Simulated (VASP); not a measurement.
# C (a cell with a defect) in VASP: single point with PBEsol

Aim: the single point of C (a cell with a defect) with PBEsol.

All numbers are computed with VASP 6.6.1; they aren't measurements. Logs are shortened: lines on timing, memory, paths and dates and some standing lists are left out, and cuts for length are marked.

## 1. The cell of the first run

The cell holds a defect, 63 atoms: a = 7.140 Å, b = 7.140 Å, c = 7.140 Å, α = 90.00°, β = 90.00°, γ = 90.00°.

## 2. Single point, PBEsol, collinear spin, zero start

Input file INCAR:

```
ALGO     = Normal         # electronic algorithm
EDIFF    = 1E-6           # SCF threshold, eV
ENCUT    = 520            # plane-wave cutoff, eV
GGA      = PS             # functional
ISIF     = 2              # what is computed and relaxed
ISMEAR   = -1             # smearing method
ISPIN    = 2              # spin polarisation
KPAR     = 2            
LASPH    = True           # aspherical terms in the spheres
LCHARG   = False          # write CHGCAR
LORBIT   = 11             # projections on sites
LREAL    = Auto         
LWAVE    = False          # write WAVECAR
MAGMOM   = 0 0 0 0 0 0 0 0 0 0 0 0 0 0 0 0 0 0 0 0 0 0 0 0 0 0 0 0 0 0 0 0 0 0 0 0 0 0 0 0 0 0 0 0 0 0 0 0 0 0 0 0 0 0 0 0 0 0 0 0 0 0 0 # initial moments
NBANDS   = 167            # bands
NCORE    = 2            
NELECT   = 251.0        
NELM     = 150            # most SCF steps
PREC     = Accurate       # precision mode
SIGMA    = 0.05           # smearing width, eV
```

Input file KPOINTS:

```
k-points
0
Gamma
  2 2 2
```

Input file POSCAR:

```
C
1.0
    7.1400000000      0.0000000000      0.0000000000
    0.0000000000      7.1400000000      0.0000000000
    0.0000000000      0.0000000000      7.1400000000
C
63
Direct
    0.5370707283      0.0538299720      0.0892673669
    0.7629450980      0.2626103641     -0.0172067227
    0.8736628852      0.3735056022      0.1231092437
    0.7435647059     -0.0126830532      0.2449939776
    0.8680602241      0.1233815126      0.3683226891
    0.0003516807      0.0004599440      0.0009658263
    0.1236775910      0.1244948179      0.1258259104
    0.2484100840      0.2521308123      0.0004770308
    0.3708124650      0.3750549020      0.1240752101
    0.5000792717      0.5003833333      0.0011292717
    0.6240266106      0.6240969188      0.1254298319
    0.7507337535      0.7491627451      0.0000725490
    0.8740455182      0.8725570028      0.1233180672
    0.2459735294      0.0000351541      0.2568732493
    0.3688551821      0.1243564426      0.3787988796
    0.4856042017      0.2382603641      0.2413529412
    0.6232397759      0.3662141457      0.3669142857
    0.7483168067      0.4970722689      0.2477100840
    0.8743476190      0.6227662465      0.3738908964
    0.4992439776     -0.0002259104      0.5015436975
    0.6241511204      0.1242095238      0.6247235294
    0.7474312325      0.2471855742      0.4962077031
    0.8740362745      0.3736240896      0.6220212885
    0.7504710084      0.0009662465      0.7506429972
    0.8749543417      0.1246159664      0.8748928571
    0.0033745098      0.5033040616     -0.0019833333
    0.1283829132      0.6286711485      0.1257056022
    0.2585357143      0.7588271709      0.0020775910
    0.3844722689      0.8862507003      0.1406051821
   -0.0024586835      0.2487806723      0.2482401961
    0.1229869748      0.3746298319      0.3744883754
    0.2488886555      0.5006859944      0.2506750700
    0.3740350140      0.6232281513      0.3765726891
    0.5002466387      0.7478656863      0.2557211485
    0.6242075630      0.8711689076      0.3773225490
   -0.0020382353     -0.0011532213      0.4991473389
    0.1245932773      0.1262183473      0.6253389356
    0.2481001401      0.2515478992      0.5019194678
    0.3745271709      0.3760858543      0.6248456583
    0.4991469188      0.4965088235      0.4975605042
    0.6266668067      0.6227547619      0.6229918768
    0.7517829132      0.7481715686      0.5009766106
    0.8768539216      0.8738861345      0.6242128852
    0.2550212885      0.0014591036      0.7550613445
    0.3757519608      0.1372235294      0.8764661064
    0.5016645658      0.2512698880      0.7510795518
    0.6251000000      0.3752441176      0.8748893557
    0.7523865546      0.5013068627      0.7469971989
    0.8777455182      0.6240812325      0.8726868347
    0.0001782913      0.7489054622      0.2504998599
    0.1226585434      0.8735260504      0.3770183473
   -0.0003099440      0.4997099440      0.4993019608
    0.1255099440      0.6252084034      0.6254061625
    0.2501317927      0.7499767507      0.5020547619
    0.3763086835      0.8759449580      0.6273703081
    0.0013598039      0.2517659664      0.7473785714
    0.1245030812      0.3770086835      0.8730308123
    0.2514983193      0.5023549020      0.7507739496
    0.3775861345      0.6281261905      0.8771207283
    0.5017757703      0.7527977591      0.7527875350
    0.6399516807      0.8674600840      0.8675119048
    0.0027379552      0.7514966387      0.7508284314
    0.1285803922      0.8776515406      0.8773686275
```

Potentials or basis: VASP PAW PBE potentials, release 64 (C).

Command:

```sh
cat potpaw_PBE.64/C/POTCAR > POTCAR
mpirun -np 4 vasp_std > vasp.out
```

OUTCAR:

```text
EDIFF = 1E-6
   ENCUT = 520
   GGA = PS
   ISIF = 2
   ISMEAR = -1
   ISPIN = 2
   LASPH = True
   LORBIT = 11
   LREAL = Auto
   NELECT = 251.0
   NELM = 150
   PREC = Accurate

 ion  position               nearest neighbor table
   1  0.537  0.054  0.089-  29 1.66  16 1.75   4 1.91  45 2.00
   2  0.763  0.263  0.983-  25 1.48  47 1.49   3 1.50
   3  0.874  0.374  0.123-   2 1.50  18 1.54  30 1.54  26 1.59
   4  0.744  0.987  0.245-  13 1.51  35 1.52   5 1.58   1 1.91
   5  0.868  0.123  0.368-  22 1.54  30 1.55   4 1.58  36 1.59
   6  0.000  0.000  0.001-   7 1.53  63 1.54  25 1.55  13 1.55
   7  0.124  0.124  0.126-   6 1.53  30 1.54   8 1.56  14 1.56
   8  0.248  0.252  0.000-  45 1.51   9 1.52  57 1.55   7 1.56
[... 50 lines left out ...]
  59  0.378  0.628  0.877-  60 1.54  10 1.54  28 1.55  58 1.56
  60  0.502  0.753  0.753-  61 1.52  59 1.54  55 1.54  41 1.59
  61  0.640  0.867  0.868-  24 1.49  12 1.49  60 1.52
  62  0.003  0.751  0.751-  49 1.54  53 1.54  43 1.55  63 1.56
  63  0.129  0.878  0.877-  44 1.54  28 1.54   6 1.54  62 1.56

  LATTYP: Found a simple cubic cell.
 ALAT       =     7.1400000000

  Lattice vectors:

 A1 = (   7.1400000000,   0.0000000000,   0.0000000000)
 A2 = (   0.0000000000,   7.1400000000,   0.0000000000)
 A3 = (   0.0000000000,   0.0000000000,   7.1400000000)

Analysis of symmetry for initial positions (statically):
=====================================================================
 Subroutine PRICEL returns:
 Original cell was already a primitive cell.

 Routine SETGRP: Setting up the symmetry group for a
 simple cubic supercell.

 Subroutine GETGRP returns: Found  1 space group operations
 (whereof  1 operations were pure point group operations)
 out of a pool of 48 trial point group operations.

The static configuration has the point symmetry C_1 .

Analysis of symmetry for dynamics (positions and initial velocities):
=====================================================================
 Subroutine PRICEL returns:
 Original cell was already a primitive cell.

 Routine SETGRP: Setting up the symmetry group for a
 simple cubic supercell.

 Subroutine GETGRP returns: Found  1 space group operations
 (whereof  1 operations were pure point group operations)
 out of a pool of 48 trial point group operations.

The dynamic configuration has the point symmetry C_1 .

[... 256 lines left out ...]

 number of electron     250.9999999 magnetization      -0.0000660

 Free energy of the ion-electron system (eV)
  ---------------------------------------------------
  ext. energy  EPLUGINS =         0.00000000
  ---------------------------------------------------
  free energy    TOTEN  =      -607.12275160 eV

  energy without entropy =     -607.08979884  energy(sigma->0) =     -607.10627522

 E-fermi :   9.9882     XC(G=0): -13.3265

 val. band max:        9.9677965187   @ k =   0.0000   0.5000   0.0000
 cond. band min:      10.0433140768   @ k =   0.5000   0.0000   0.0000
 fundamental gap:      0.0755175581
 Fermi energy:         9.9882221579

 spin component 1

 k-point     1 :       0.0000    0.0000    0.0000
  band No.  band energies     occupation
      1     -11.9383      1.00000
      2      -9.8765      1.00000
      3      -9.8283      1.00000
      4      -9.6938      1.00000
      5      -9.6768      1.00000
      6      -9.5056      1.00000
[... 1109 lines left out ...]
    136      15.3326      0.00000
    137      15.3648      0.00000
 Fermi energy:         9.9882221579

 spin component 2

 k-point     1 :       0.0000    0.0000    0.0000
  band No.  band energies     occupation
      1     -11.9383      1.00000
      2      -9.8765      1.00000
      3      -9.8283      1.00000
      4      -9.6938      1.00000
      5      -9.6768      1.00000
      6      -9.5056      1.00000
[... 1109 lines left out ...]
    136      15.3326      0.00000
    137      15.3648      0.00000
 [bands above 137 left out]

------------------------ aborting loop because EDIFF is reached ----------------------------------------

  FORCE on cell =-STRESS in cart. coord.  units (eV):
  Direction    XX          YY          ZZ          XY          YZ          ZX
  --------------------------------------------------------------------------------------
  -------------------------------------------------------------------------------------
  Total      -28.6286739    -29.7617145    -29.1233754     -8.2943140    -10.7862983    -14.0404832
  in kB     -126.0135305   -131.0007836   -128.1910352    -36.5087045    -47.4775580    -61.8013555
  external PRESSURE =    -128.4017831 kB  Pullay stress =       0.0000000 kB

 VOLUME and BASIS-vectors are now :
 -----------------------------------------------------------------------------
  energy-cutoff  :      520.00
  volume of cell :      363.99
      direct lattice vectors                 reciprocal lattice vectors
     7.140000000  0.000000000  0.000000000     0.140056022  0.000000000  0.000000000
     0.000000000  7.140000000  0.000000000     0.000000000  0.140056022  0.000000000
     0.000000000  0.000000000  7.140000000     0.000000000  0.000000000  0.140056022

 POSITION                                       TOTAL-FORCE (eV/Angst)
 -----------------------------------------------------------------------------------
      3.83469      0.38435      0.63737        -0.034619      0.101990     -0.050048
      5.44743      1.87504      7.01714        -0.041405     -0.050097      0.071938
      6.23795      2.66683      0.87900         0.024029      0.026278      0.013861
      5.30905      7.04944      1.74926         0.042638      0.063811      0.015756
      6.19795      0.88094      2.62982         0.011002      0.005993      0.004726
      0.00251      0.00328      0.00690        -0.009727     -0.002285     -0.023562
[... 55 lines left out ...]
      0.01955      5.36569      5.36092         0.021550      0.021424      0.021343
      0.91806      6.26643      6.26441        -0.011529     -0.001220      0.007948
 -----------------------------------------------------------------------------------
    total drift:                                0.040665     -0.016012     -0.064921

  FREE ENERGIE OF THE ION-ELECTRON SYSTEM (eV)
  ---------------------------------------------------
  free  energy   TOTEN  =      -607.1227515981 eV

  energy  without entropy=     -607.0897988352  energy(sigma->0) =     -607.10627522

 total charge

# of ion       s       p       d       tot
------------------------------------------
    1        0.812   1.371   0.000   2.183
    2        0.857   1.657   0.000   2.514
    3        0.826   1.731   0.000   2.557
    4        0.832   1.615   0.000   2.446
    5        0.820   1.693   0.000   2.513
    6        0.823   1.732   0.000   2.554
[... 55 lines left out ...]
   62        0.822   1.727   0.000   2.550
   63        0.822   1.732   0.000   2.554
--------------------------------------------------
tot         51.984 108.030   0.000 160.013

 magnetization (x)

# of ion       s       p       d       tot
------------------------------------------
    1        0.000   0.000   0.000   0.000
    2       -0.000  -0.000   0.000  -0.000
    3        0.000   0.000   0.000   0.000
    4       -0.000  -0.000   0.000  -0.000
    5        0.000   0.000   0.000   0.000
    6        0.000  -0.000   0.000  -0.000
[... 55 lines left out ...]
   62       -0.000   0.000   0.000   0.000
   63        0.000   0.000   0.000   0.000
--------------------------------------------------
tot         -0.000  -0.000   0.000  -0.000
```

Run time: 12 min. Hardware: 4 MPI ranks of Oxide Virtual Turin-like, shared host; peak memory 0.51 GiB.

Results:

```yaml
Free_energy: -607.1228 eV
Largest_force: 0.127 eV/Å
Net_moment: 0.00 μB per cell
Valence_electrons_inside_the_program's_atomic_spheres: C 2.18, 2.51, 2.56, 2.45, 2.55, 2.57, 2.58, 2.46, 2.50, 2.54, 2.48, 2.53, 2.49 (each value once)
```

Forces on the atoms (eV/Å):
```
C   -0.035  0.102 -0.050
C   -0.041 -0.050  0.072
C    0.024  0.026  0.014
C    0.043  0.064  0.016
C    0.011  0.006  0.005
C   -0.010 -0.002 -0.024
C   -0.001 -0.001 -0.002
C   -0.005 -0.023  0.008
C    0.012  0.012  0.013
C   -0.005 -0.012 -0.018
C    0.000  0.000 -0.002
C   -0.024 -0.007 -0.005
C    0.000  0.027 -0.007
C   -0.013 -0.016 -0.040
C    0.027 -0.001  0.004
C    0.056  0.024  0.013
C   -0.007  0.001 -0.004
C   -0.002  0.003 -0.001
C   -0.014 -0.005 -0.009
C   -0.006  0.001 -0.014
C    0.007  0.005  0.001
C    0.000  0.003  0.002
C   -0.006 -0.010 -0.023
C   -0.003 -0.005 -0.002
C    0.010  0.003  0.007
C    0.011  0.007  0.009
C   -0.018 -0.011  0.000
C   -0.021 -0.021 -0.003
C   -0.052 -0.046 -0.075
C    0.004  0.009  0.000
C    0.004 -0.003  0.005
C   -0.003 -0.008  0.002
C    0.014 -0.003  0.004
C   -0.020  0.001 -0.041
C   -0.013  0.052 -0.012
C    0.010  0.019  0.013
C    0.011 -0.026  0.005
C    0.005 -0.013  0.002
C    0.013 -0.016  0.014
C    0.011 -0.008 -0.005
C   -0.018 -0.013 -0.024
C   -0.015  0.010 -0.019
C   -0.004  0.007  0.004
C    0.002 -0.007  0.008
C    0.084 -0.068  0.067
C    0.008  0.002  0.012
C    0.007  0.015  0.015
C    0.005 -0.007 -0.001
C    0.010  0.008  0.006
C   -0.022  0.004 -0.001
C   -0.012  0.011  0.006
C   -0.001  0.004  0.013
C   -0.005 -0.005  0.004
C    0.004  0.004  0.003
C   -0.004 -0.014 -0.008
C   -0.006  0.002  0.006
C    0.017 -0.004  0.017
C    0.022  0.009  0.025
C    0.001 -0.017  0.008
C   -0.010 -0.033 -0.024
C   -0.046 -0.006 -0.017
C    0.022  0.021  0.021
C   -0.012 -0.001  0.008
```

Caveat: the k points lie up to 0.44 Å⁻¹ apart; the cell carries a net charge on a neutralising background, which shifts energy and pressure; the cell is charged against a uniform background, so pressure and absolute levels hang on convention; no moment was typed at the start, so none could form; the PAW data sets were made with another functional, which shifts forces and pressure a little.
